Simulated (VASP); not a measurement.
# Sb (Fm-3m) in VASP: notebook

Sb is run at these levels: PBEsol; tasks: relaxation of cell and atoms, single point.

Program: VASP 6.6.1. These are calculated values, not measurements. Logs are shortened: lines on timing, memory, paths and dates and some standing lists are left out, and cuts for length are marked.

### 1 The cell of the first run

It takes space group Fm-3m (No. 225, cubic). Conventional cell: a = 3.760 Å, b = 3.760 Å, c = 3.760 Å, α = 90.00°, β = 90.00°, γ = 90.00°. Within 3.5 Å of Sb (site symmetry m-3m) lie 12 Sb at 2.66 Å.

This isn't the form of Sb at room conditions, which is rhombohedral.

### 2 Relaxation of cell and atoms, PBEsol, target pressure 220 GPa, at which the enthalpy is minimised

File INCAR:

```
  ALGO = Normal
  EDIFF = 1E-7
  EDIFFG = -0.005
  ENCUT = 500
  GGA = PS
  GGA_COMPAT = False
  IBRION = 2
  ISIF = 3
  ISMEAR = -1
  LASPH = True
  LCHARG = False
  LREAL = False
  LWAVE = False
  NELM = 120
  NELMIN = 4
  NSW = 60
  PREC = Accurate
  PSTRESS = 2200.0
  SIGMA = 0.05
```

File KPOINTS:

```
k-points
0
Gamma
  17 17 17
```

File POSCAR:

```
Sb
1.0
    0.0000000000      1.8799562695      1.8799562695
    1.8799562695      0.0000000000      1.8799562695
    1.8799562695      1.8799562695      0.0000000000
Sb
1
Direct
    0.0000000000      0.0000000000      0.0000000000
```

Potentials or basis: VASP PAW PBE potentials, release 64 (Sb).

Started as:

```sh
cat potpaw_PBE.64/Sb/POTCAR > POTCAR
mpirun -np 1 vasp_std > vasp.out
```

OUTCAR:

```text
EDIFF = 1E-7
   EDIFFG = -0.005
   ENCUT = 500
   GGA = PS
   IBRION = 2
   ISIF = 3
   ISMEAR = -1
   LASPH = True
   LREAL = False
   NELM = 120
   NELMIN = 4
   NSW = 60
   PREC = Accurate
   PSTRESS = 2200.0

 ion  position               nearest neighbor table
   1  0.000  0.000  0.000-

  LATTYP: Found a face centered cubic cell.
 ALAT       =     3.7599125390

  Lattice vectors:

 A1 = (   0.0000000000,   1.8799562695,   1.8799562695)
 A2 = (   1.8799562695,   0.0000000000,   1.8799562695)
 A3 = (   1.8799562695,   1.8799562695,   0.0000000000)

Analysis of symmetry for initial positions (statically):
=====================================================================
 Subroutine PRICEL returns:
 Original cell was already a primitive cell.

 Routine SETGRP: Setting up the symmetry group for a
 face centered cubic supercell.

 Subroutine GETGRP returns: Found 48 space group operations
 (whereof 48 operations were pure point group operations)
 out of a pool of 48 trial point group operations.

The static configuration has the point symmetry O_h .

Analysis of symmetry for dynamics (positions and initial velocities):
=====================================================================
 Subroutine PRICEL returns:
 Original cell was already a primitive cell.

 Routine SETGRP: Setting up the symmetry group for a
 face centered cubic supercell.

 Subroutine GETGRP returns: Found 48 space group operations
 (whereof 48 operations were pure point group operations)
 out of a pool of 48 trial point group operations.

The dynamic configuration has the point symmetry O_h .

 Subroutine INISYM returns: Found 48 space group operations
 (whereof 48 operations are pure point group operations),
 and found     1 'primitive' translations

----------------------------------------------------------------------------------------

                                     Primitive cell

  volume of cell :      13.2884

  direct lattice vectors                    reciprocal lattice vectors
     0.000000000  1.879956270  1.879956270    -0.265963633  0.265963633  0.265963633
     1.879956270  0.000000000  1.879956270     0.265963633 -0.265963633  0.265963633
     1.879956270  1.879956270  0.000000000     0.265963633  0.265963633 -0.265963633

  length of vectors
     2.658659653  2.658659653  2.658659653     0.460662526  0.460662526  0.460662526

  position of ions in fractional coordinates (direct lattice)
     0.000000000  0.000000000  0.000000000

  ion indices of the primitive-cell ions
   primitive index   ion index
                 1           1

----------------------------------------------------------------------------------------

 KPOINTS: k-points

Automatic generation of k-mesh.
 Grid dimensions read from file:
 generate k-points for:   17   17   17

 Generating k-lattice:

  Cartesian coordinates                     Fractional coordinates (reciprocal lattice)
    -0.015644920  0.015644920  0.015644920     0.058823529  0.000000000  0.000000000
     0.015644920 -0.015644920  0.015644920     0.000000000  0.058823529  0.000000000
     0.015644920  0.015644920 -0.015644920     0.000000000  0.000000000  0.058823529

  Length of vectors
     0.027097796  0.027097796  0.027097796

  Shift w.r.t. Gamma in fractional coordinates (k-lattice)
     0.000000000  0.000000000  0.000000000

 Subroutine IBZKPT returns following result:
 ===========================================

 Found    165 irreducible k-points:

 Following reciprocal coordinates:
            Coordinates               Weight
  0.000000  0.000000  0.000000      1.000000
  0.058824  0.000000  0.000000      8.000000
  0.117647  0.000000  0.000000      8.000000
  0.176471  0.000000  0.000000      8.000000
  0.235294  0.000000  0.000000      8.000000
  0.294118  0.000000  0.000000      8.000000
[... 16 lines left out ...]
 -0.176471  0.058824  0.000000     24.000000
 -0.117647  0.058824  0.000000     24.000000
 [... further k-points ...]
   k-points           NKPTS =    165   k-points in BZ     NKDIM =    165   number of bands    NBANDS=      6
   number of dos      NEDOS =    301   number of ions     NIONS =      1
   total plane-waves  NPLWV =   8000
   dimension x,y,z NGX =    20 NGY =   20 NGZ =   20
   dimension x,y,z NGXF=    40 NGYF=   40 NGZF=   40
   ions per type =               1
   NGX,Y,Z   is equivalent  to a cutoff of  12.51, 12.51, 12.51 a.u.
   NGXF,Y,Z  is equivalent  to a cutoff of  25.01, 25.01, 25.01 a.u.
 SYSTEM =  unknown system
   PREC   = accura    normal or accurate (medium, high low for compatibility)
   ISTART =      0    job   : 0-new  1-cont  2-samecut
   ICHARG =      2    charge: 1-file 2-atom 10-const
   ISPIN  =      1    spin polarized calculation?
   LNONCOLLINEAR =      F non collinear calculations
   LSORBIT =      F    spin-orbit coupling
   LASPH  =      T    aspherical Exc in radial PAW
   ENCUT  =  500.0 eV  36.75 Ry    6.06 a.u.   4.85  4.85  4.85*2*pi/ulx,y,z
   NELM   =    120;   NELMIN=  4; NELMDL= -5     # of ELM steps
   EDIFF  = 0.1E-06   stopping-criterion for ELM
   LREAL  =      F    real-space projection
   EDIFFG = -.5E-02   stopping-criterion for IOM
   NSW    =     60    number of steps for IOM
   IBRION =      2    ionic relax: 0-MD 1-quasi-New 2-CG
   NFREE  =      1    steps in history (QN), initial steepest desc. (CG)
   ISIF   =      3    stress and relaxation
   ISYM   =      2    0-nonsym 1-usesym 2-fastsym
   POTIM  = 0.5000    time-step for ionic-motion
   TEBEG  =    0.0;   TEEND  =   0.0 temperature during run
   PSTRESS= 2200.0 pullay stress
   NELECT =       5.0000    total number of electrons
   NUPDOWN=      -1.0000    fix difference up-down
   EMIN   =  10.00;   EMAX   =-10.00  energy-range for DOS
   EFERMI =   0.00;   METHOD = LEGACY
   ISMEAR =    -1;   SIGMA  =   0.05  broadening in eV -4-tet -1-fermi 0-gaus
   EFERMI_NEDOS =   21; number of points for ismear=-14 and -15
   IALGO  =     38    algorithm
   IMIX   =      4    mixing-type and parameters
     AMIX     =   0.40;   BMIX     =  1.00
     AMIX_MAG =   1.60;   BMIX_MAG =  1.00
  volume/ion in A,a.u.               =      13.29        89.67
  Fermi-wavevector in a.u.,A,eV,Ry     =   1.181881  2.233431 19.005199  1.396843
  Thomas-Fermi vector in A             =   2.318146
   LORBIT       =      0    0 simple, 1 ext, 2 COOP (PROOUT), +10 PAW based schemes
   GGA     = PS    functional components
   LHFCALC =     F    Hartree Fock is set to
   AEXX    =    0.0000 exact exchange contribution
   IVDW    =     0    specifies the selected vdW correction
   LEPSILON=     F    determine dielectric tensor
   LRPA    =     F    only Hartree local field effects (RPA)
 conjugate gradient relaxation of ions
 non-spin polarized calculation
  energy-cutoff  :      500.00
  volume of cell :       13.29
 maximum number of plane-waves:       345
   NGX =  9   NGY =  9   NGZ =  9

--------------------------------------- Ionic step        1  -------------------------------------------

 number of electron       5.0000000 magnetization

 Free energy of the ion-electron system (eV)
  ---------------------------------------------------
  ext. energy  EPLUGINS =         0.00000000
  ---------------------------------------------------
  free energy    TOTEN  =         0.45560568 eV

  energy without entropy =        0.45830921  energy(sigma->0) =        0.45695744

------------------------ aborting loop because EDIFF is reached ----------------------------------------

  FORCE on cell =-STRESS in cart. coord.  units (eV):
  Direction    XX          YY          ZZ          XY          YZ          ZX
  --------------------------------------------------------------------------------------
  -------------------------------------------------------------------------------------
  Total       18.7052137     18.7052137     18.7052137      0.0000000     -0.0000000      0.0000000
  in kB     2255.2776697   2255.2776697   2255.2776697      0.0000000     -0.0000000      0.0000000
  external PRESSURE =      55.2776697 kB  Pullay stress =    2200.0000000 kB

 VOLUME and BASIS-vectors are now :
 -----------------------------------------------------------------------------
  energy-cutoff  :      500.00
  volume of cell :       13.29
      direct lattice vectors                 reciprocal lattice vectors
     0.000000000  1.879956270  1.879956270    -0.265963633  0.265963633  0.265963633
     1.879956270  0.000000000  1.879956270     0.265963633 -0.265963633  0.265963633
     1.879956270  1.879956270  0.000000000     0.265963633  0.265963633 -0.265963633
[... 81 lines left out ...]
  FREE ENERGIE OF THE ION-ELECTRON SYSTEM (eV)
  ---------------------------------------------------
  free  energy   TOTEN  =         0.3327553226 eV

  energy  without entropy=        0.3354715902  energy(sigma->0) =        0.33411346

  enthalpy is  TOTEN    =        18.7008915798 eV   P V=       18.3681362572

--------------------------------------- Ionic step        4  -------------------------------------------

 number of electron       5.0000000 magnetization

 Free energy of the ion-electron system (eV)
  ---------------------------------------------------
  ext. energy  EPLUGINS =         0.00000000
  ---------------------------------------------------
  free energy    TOTEN  =         0.33654899 eV

  energy without entropy =        0.33926485  energy(sigma->0) =        0.33790692

 E-fermi :  21.2039     XC(G=0): -13.6366

 val. band max:       21.1270240552   @ k =   0.4118   0.3529   0.0000
 cond. band min:      21.2410836550   @ k =  -0.4118   0.4118   0.0588
 fundamental gap:      0.1140595998
 Fermi energy:        21.2039118880

 k-point     1 :       0.0000    0.0000    0.0000
  band No.  band energies     occupation
      1       0.1276      2.00000
      2      29.8417      0.00000
      3      32.2876      0.00000
      4      32.2876      0.00000
      5      32.2876      0.00000
      6      33.8680      0.00000

 k-point     2 :       0.0588    0.0000    0.0000
  band No.  band energies     occupation
      1       0.2507      2.00000
      2      29.2924      0.00000
      3      31.0197      0.00000
      4      31.9179      0.00000
      5      31.9179      0.00000
      6      34.3540      0.00000
[... 181 lines left out ...]
 k-point    23 :      -0.1765    0.0588    0.0000
  band No.  band energies     occupation
      1       1.6145      2.00000
      2      23.1915      0.00000
      3      27.8413      0.00000
      4      31.4495      0.00000
      5      32.1405      0.00000
      6      34.6051      0.00000

 k-point    24 :      -0.1176    0.0588    0.0000
  band No.  band energies     occupation
      1       0.9097      2.00000
      2      26.1277      0.00000
      3      28.4099      0.00000
      4      31.5061      0.00000
      5      32.6221      0.00000
      6      34.6599      0.00000

 [... further k-points ...]

------------------------ aborting loop because EDIFF is reached ----------------------------------------

  FORCE on cell =-STRESS in cart. coord.  units (eV):
  Direction    XX          YY          ZZ          XY          YZ          ZX
  --------------------------------------------------------------------------------------
  -------------------------------------------------------------------------------------
  Total       18.3642479     18.3642479     18.3642479      0.0000000      0.0000000     -0.0000000
  in kB     2199.9888614   2199.9888614   2199.9888614      0.0000000      0.0000000     -0.0000000
  external PRESSURE =      -0.0111386 kB  Pullay stress =    2200.0000000 kB

 VOLUME and BASIS-vectors are now :
 -----------------------------------------------------------------------------
  energy-cutoff  :      500.00
  volume of cell :       13.37
      direct lattice vectors                 reciprocal lattice vectors
     0.000000000  1.883986343  1.883986343    -0.265394705  0.265394705  0.265394705
     1.883986343 -0.000000000  1.883986343     0.265394705 -0.265394705  0.265394705
     1.883986343  1.883986343  0.000000000     0.265394705  0.265394705 -0.265394705

 POSITION                                       TOTAL-FORCE (eV/Angst)
 -----------------------------------------------------------------------------------
      0.00000      0.00000      0.00000         0.000000      0.000000      0.000000
 -----------------------------------------------------------------------------------
    total drift:                                0.000000     -0.000000     -0.000000

  FREE ENERGIE OF THE ION-ELECTRON SYSTEM (eV)
  ---------------------------------------------------
  free  energy   TOTEN  =         0.3365489882 eV

  energy  without entropy=        0.3392648451  energy(sigma->0) =        0.33790692

  enthalpy is  TOTEN    =        18.7008898469 eV   P V=       18.3643408587

 reached required accuracy - stopping structural energy minimisation
```

It took 25 s on 1 thread of Intel Xeon 8481C, shared host; peak memory 0.14 GiB.

What came out:

```yaml
Free_energy: 0.3365 eV
Relaxed_volume: 13.37 Å³/atom
Relaxed_cell: a = 2.664 Å, b = 2.664 Å, c = 2.664 Å, α = 60.00°, β = 60.00°, γ = 60.00°
Space_group_after_relaxing_to_0.1_Å: Fm-3m (No. 225)
Energy_change_on_relaxing_the_run_minimises_the_enthalpy: -119.1 meV/atom
Ionic_steps: 4
Pressure_after_relaxing: 220.0 GPa
Band_gap_on_the_k_mesh: zero (an odd number of electrons rules out a gap without spin polarisation)
```

The path:
| step | energy change (eV) | largest force (eV/Å) | pressure (GPa) | volume (Å³) |
| --- | --- | --- | --- | --- |
| 1 | 0.0000 | 0.0000 | 225.53 | 13.29 |
| 2 | -1.1175 | 0.0000 | 174.18 | 14.19 |
| 3 | -0.1229 | 0.0000 | 219.82 | 13.38 |
| 4 | -0.1191 | 0.0000 | 220.00 | 13.37 |

Final structure:
```xyz
1
Lattice="0.0000 1.8840 1.8840 1.8840 0.0000 1.8840 1.8840 1.8840 0.0000" Properties=species:S:1:pos:R:3 pbc="T T T"
Sb    0.0000    0.0000    0.0000
```

Caveat: the cell is relaxed towards a set pressure, so the run minimises the enthalpy, not the energy; the PAW data sets were made with another functional, which shifts forces and pressure a little; spin-orbit coupling is left out, which moves the levels of the heavy elements; an odd number of electrons without spin polarisation forces a metal; a magnetic or distorted state may lie lower.

### 3 Single point, PBEsol (13.29 Å³/atom)

File INCAR:

```
SYSTEM = Sb
ALGO     = Normal         ! electronic algorithm
EDIFF    = 1E-6           ! SCF threshold, eV
ENCUT    = 500            ! plane-wave cutoff, eV
GGA      = PS             ! functional
GGA_COMPAT= .False.      
ISIF     = 2              ! what is computed and relaxed
ISMEAR   = -1             ! smearing method
LASPH    = .True.         ! aspherical terms in the spheres
LCHARG   = .False.        ! write CHGCAR
LREAL    = .False.        ! projectors in reciprocal space
LWAVE    = .False.        ! write WAVECAR
NBANDS   = 8              ! bands
NELM     = 120            ! most SCF steps
PREC     = Accurate       ! precision mode
SIGMA    = 0.05           ! smearing width, eV
```

File KPOINTS:

```
k-points
0
Gamma
  17 17 17
  0 0 0
```

POSCAR is that of step 2.

Potentials or basis: VASP PAW PBE potentials, release 64 (Sb).

Started as:

```sh
cat potpaw_PBE.64/Sb/POTCAR > POTCAR
mpirun -np 1 vasp_std > vasp.out
```

Wall time 12 s (1 thread of Intel Xeon (Emerald Rapids), shared host); peak memory 0.14 GiB.

The run converged. Its results:

```
Free energy            : 0.4556 eV
Pressure               : 225.5 GPa
Band gap on the k mesh : zero (an odd number of electrons rules out a gap without spin polarisation)
```

Levels at points of the mesh, in eV from the Fermi level:
| k point | band 1 | band 2 | band 3 | band 4 | band 5 | band 6 | band 7 |
| --- | --- | --- | --- | --- | --- | --- | --- |
| (0.00, 0.00, 0.00) | -21.18 | 8.60 | 11.12 | 11.12 | 11.12 | 12.69 | 12.69 |

Caveat: the cell stands under pressure; the PAW data sets were made with another functional, which shifts forces and pressure a little; spin-orbit coupling is left out, which moves the levels of the heavy elements; an odd number of electrons without spin polarisation forces a metal; a magnetic or distorted state may lie lower.

### 4 Single point, PBEsol

This run uses another cell than the first one, of 13.25 Å³/atom.

File INCAR:

```
ALGO = Normal
EDIFF = 1E-6
ENCUT = 500
GGA = PS
GGA_COMPAT = False
ISIF = 2
ISMEAR = -1
LASPH = True
LCHARG = False
LREAL = False
LWAVE = False
NBANDS = 8
NELM = 120
PREC = Accurate
SIGMA = 0.05
```

File KPOINTS:

```
k-points
0
Gamma
  17 17 17
```

File POSCAR:

```
Sb
1.0
    0.0000000000      1.8779425750      1.8779425750
    1.8779425750      0.0000000000      1.8779425750
    1.8779425750      1.8779425750      0.0000000000
Sb
1
Direct
    0.0000000000      0.0000000000      0.0000000000
```

Started as:

```sh
cat potpaw_PBE.64/Sb/POTCAR > POTCAR
mpirun -np 1 vasp_std > vasp.out
```

It took 7.9 s on 1 thread of Intel Xeon 8481C, shared host; peak memory 0.13 GiB.

It converged, with:

| Quantity | Value |
| --- | --- |
| Free energy | 0.5160 eV |
| Pressure | 228.3 GPa |
| Band gap on the k mesh | zero (an odd number of electrons rules out a gap without spin polarisation) |

Levels at points of the mesh, in eV from the Fermi level:
```
           k point  band 1  band 2  band 3  band 4  band 5  band 6  band 7
(0.00, 0.00, 0.00)  -21.23    8.59   11.15   11.15   11.15   12.71   12.71
```

Caveat: the cell stands under pressure; the PAW data sets were made with another functional, which shifts forces and pressure a little; spin-orbit coupling is left out, which moves the levels of the heavy elements; an odd number of electrons without spin polarisation forces a metal; a magnetic or distorted state may lie lower.

### 5 Summary

| task | cell | gap on the mesh (eV) | pressure (GPa) |
| --- | --- | --- | --- |
| relaxation of cell and atoms | relaxed to 220 GPa from a = 2.659 Å, angles 60.0°, 1 atom | none | 220.0 |
| single point | a = 2.659 Å, angles 60.0°, 1 atom | none | 225.5 |
| single point | a = 2.656 Å, angles 60.0°, 1 atom | none | 228.3 |

Alike in all rows: level PBEsol; potentials or basis VASP PAW PBE potentials, release 64 (Sb); no spin polarisation; k mesh 17 × 17 × 17; cutoff (eV) 500; smearing fermi-dirac 0.05 eV.

Caveats: the PAW data sets were made with another functional, which shifts forces and pressure a little; spin-orbit coupling is left out, which moves the levels of the heavy elements; an odd number of electrons without spin polarisation forces a metal; a magnetic or distorted state may lie lower; the cell stands under pressure (at least some runs); the cell is relaxed towards a set pressure, so the run minimises the enthalpy, not the energy (at least some runs).

Total energies depend on the potentials used, so only differences within one code and one set of settings carry meaning.

The gap in the log of VASP goes by the Fermi energy; the results here count the filled bands.